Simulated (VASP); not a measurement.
Input of a VASP 6.6.1 run:

The input INCAR:

```
PREC = Accurate
ENCUT = 520
EDIFF = 1E-6
ISMEAR = 0
SIGMA = 0.15
LREAL = F
LASPH = T
NELM = 80
ALGO = Fast
ISIF = 2
LWAVE = F
LCHARG = F
GGA = PE
NBANDS = 12
```

KPOINTS

```
Automatic mesh
0
Gamma
  26 26 26
```

File POSCAR:

```
Cr
1.0
   -1.2846960778      1.2846960778      1.8165602540
    1.2846960778     -1.2846960778      1.8165602540
    1.2846960778      1.2846960778     -1.8165602540
Cr
1
Direct
    0.0000000000      0.0000000000      0.0000000000
```

Potentials or basis: VASP PAW PBE potentials, release 64 (Cr_pv).

Run with:

```bash
$ cat potpaw_PBE.64/Cr_pv/POTCAR > POTCAR
$ mpirun -np 1 vasp_std > vasp.out
```

Task: Predict the pressure.

Result: -2.5 GPa.

Task: Predict the band gap on the k mesh.

Result: Zero (band 6 reaches 12.67 eV, above the bottom of band 7 at 9.78 eV).

Caveat: the run has no spin polarisation. Spin polarisation is off, so any magnetic state and its effect on volume and gap are missing.

The PBE single point behind this took 5.2 min on one MPI rank of AMD EPYC 7R43 (Zen 3). The host was shared with other jobs, which can slow a run.
